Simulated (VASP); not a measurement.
# Ca: single point with LDA

Crystal: Ca.

```xyz
2
Lattice="0.0000 2.5689 2.5689 2.5689 0.0000 2.5689 2.5689 2.5689 0.0000" Properties=species:S:1:pos:R:3 pbc="T T T"
Ca   -0.6422   -0.6422   -0.6422
Ca    0.6422    0.6422    0.6422
```

This isn't the form of Ca at room conditions, which is fcc.

```
Program             : VASP 6.6.1
Task                : single point
Functional          : LDA
Potentials or basis : VASP PAW LDA potentials, release 64 (Ca_sv)
Cutoff              : 500 eV
k mesh              : 12 × 12 × 12
Occupations         : fermi-dirac, width 0.05 eV
Spin                : no spin polarisation
```

- Pressure: 38.0 GPa
- Band gap on the k mesh: zero (bands 10 and 11 overlap by 0.55 eV)

Levels at points of the mesh, in eV from the Fermi level:
| k point | band 6 | band 7 | band 8 | band 9 | band 10 | band 11 | band 12 | band 13 | band 14 | band 15 |
| --- | --- | --- | --- | --- | --- | --- | --- | --- | --- | --- |
| (0.00, 0.00, 0.00) | -20.56 | -20.56 | -20.56 | -3.45 | 0.33 | 0.33 | 2.51 | 2.51 | 2.51 | 5.57 |
| (0.50, 0.00, 0.00) | -20.02 | -20.00 | -20.00 | -0.91 | 0.40 | 0.40 | 0.76 | 2.01 | 2.01 | 4.75 |
| (0.50, 0.50, 0.00) | -21.81 | -19.39 | -19.39 | -1.81 | -1.81 | 2.09 | 2.09 | 4.27 | 4.27 | 5.27 |

Wall time 31 s on 1 thread of Intel Xeon 8481C (shared host), peak memory 0.16 GiB.

Caveat: the cell stands under pressure.
